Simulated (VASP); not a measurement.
Here is a VASP 6.6.1 calculation.

File INCAR:

```
  PREC = Accurate
  ENCUT = 520
  EDIFF = 1E-6
  ISMEAR = 0
  SIGMA = 0.1
  LREAL = F
  LASPH = T
  NELM = 60
  ALGO = Normal
  ISIF = 2
  LWAVE = F
  LCHARG = F
  GGA = PS
  NBANDS = 50
```

KPOINTS

```
Automatic mesh
0
Gamma
  6 6 2
```

Contents of POSCAR:

```
SnO
1.0
    2.6846917471     -2.6856332980      0.0000000000
    2.6846917471      2.6856332980      0.0000000000
    0.0000000000      0.0000000000      9.4695969007
Sn O
4 4
Direct
    0.0000729272     -0.0000729272      0.0006416690
   -0.0000729272      0.0000729272      0.5006416690
    0.4999286552      0.5000713448      0.2563697405
    0.5000713448      0.4999286552      0.7563697405
    0.9998934271      0.5001306799      0.3784942952
    0.0001065729      0.4998693201      0.8784942952
    0.4998693201      0.0001065729      0.3784942952
    0.5001306799      0.9998934271      0.8784942952
```

Potentials or basis: VASP PAW PBE potentials, release 64 (Sn_d, O).

Command:

```bash
$ cat potpaw_PBE.64/Sn_d/POTCAR potpaw_PBE.64/O/POTCAR > POTCAR
$ mpirun -np 1 vasp_std > vasp.out
```

**Question.** What does it give for the band gap on the k mesh?

**Answer.** Zero (bands 40 and 41 overlap by 0.16 eV).

**Question.** Predict the largest force.

**Answer.** 0.091 eV/Å.

**Question.** What does it give for the pressure?

**Answer.** 0.3 GPa.

Forces on the atoms (eV/Å):
```
Sn   0.000 -0.001  0.089
Sn   0.000  0.001  0.089
Sn   0.000  0.001 -0.091
Sn   0.000 -0.001 -0.091
O   -0.001 -0.001  0.001
O    0.001  0.001  0.001
O    0.001 -0.001  0.001
O   -0.001  0.001  0.001
```

Caveat: semilocal functionals underestimate gaps, and a narrow one can read as zero; the PAW data sets were made with another functional, which shifts forces and pressure a little; spin-orbit coupling is left out, which moves the levels of the heavy elements.

Run time: the PBEsol single point behind this (8 atoms in its input) took 4.7 min of wall time on one MPI rank of Intel Xeon 8259CL. The host was shared, so the time is rough.
